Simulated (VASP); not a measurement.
Wanted: the native input for a VASP 6.6.1 run.

- Task: single point
- Functional: PBEsol
- Potentials or basis: VASP PAW PBE potentials, release 64 (Cu)
- Cutoff: 520 eV
- k mesh: 20 × 20 × 20
- Occupations: gaussian, width 0.15 eV
- Spin: no spin polarisation
- Dipole correction: no
- Further INCAR settings: ALGO = Fast; EDIFF = 1e-06; NBANDS = 18

The structure of Cu lies in POSCAR:

```
Cu
1.0
    1.2672022376     -4.1354331308      0.0000000000
    1.2672022376      4.1354331308      0.0000000000
    0.0000000000      0.0000000000      2.2774558816
Cu
2
Direct
    0.1338666500      0.8661333500      0.2500000000
    0.8661333500      0.1338666500      0.7500000000
```

This cell differs from its parent crystal: strain +0.040 along x and y, -0.080 along z.

These files were run (other wordings do the same):

INCAR

```
SYSTEM = Cu
PREC = Accurate ; ENCUT = 520
EDIFF = 1E-6 ; ISMEAR = 0
SIGMA = 0.15 ; LREAL = .FALSE.
LASPH = .TRUE. ; NELM = 100
ALGO = Fast ; ISIF = 2
LWAVE = .FALSE. ; LCHARG = .FALSE.
GGA = PS ; NBANDS = 18
```

KPOINTS

```
Automatic mesh
0
G
  20 20 20
  0 0 0
```

Potentials or basis: VASP PAW PBE potentials, release 64 (Cu).

Launch:

```bash
$ cat potpaw_PBE.64/Cu/POTCAR > POTCAR
$ mpirun -np 1 vasp_std > vasp.out
```

Results of the run:

```yaml
Pressure: 4.0 GPa
Largest_force: 0.044 eV/Å
Band_gap_on_the_k_mesh: zero (bands 11 and 12 overlap by 5.92 eV)
```

Caveat: the cell differs from its parent crystal (strain +0.040 along x and y, -0.080 along z); the stress differs along the axes, from -10 to 26 GPa; the PAW data sets were made with another functional, which shifts forces and pressure a little.

It took 25 min on 1 thread of Intel Xeon 8259CL, with other jobs on the host, peak memory 0.48 GiB.
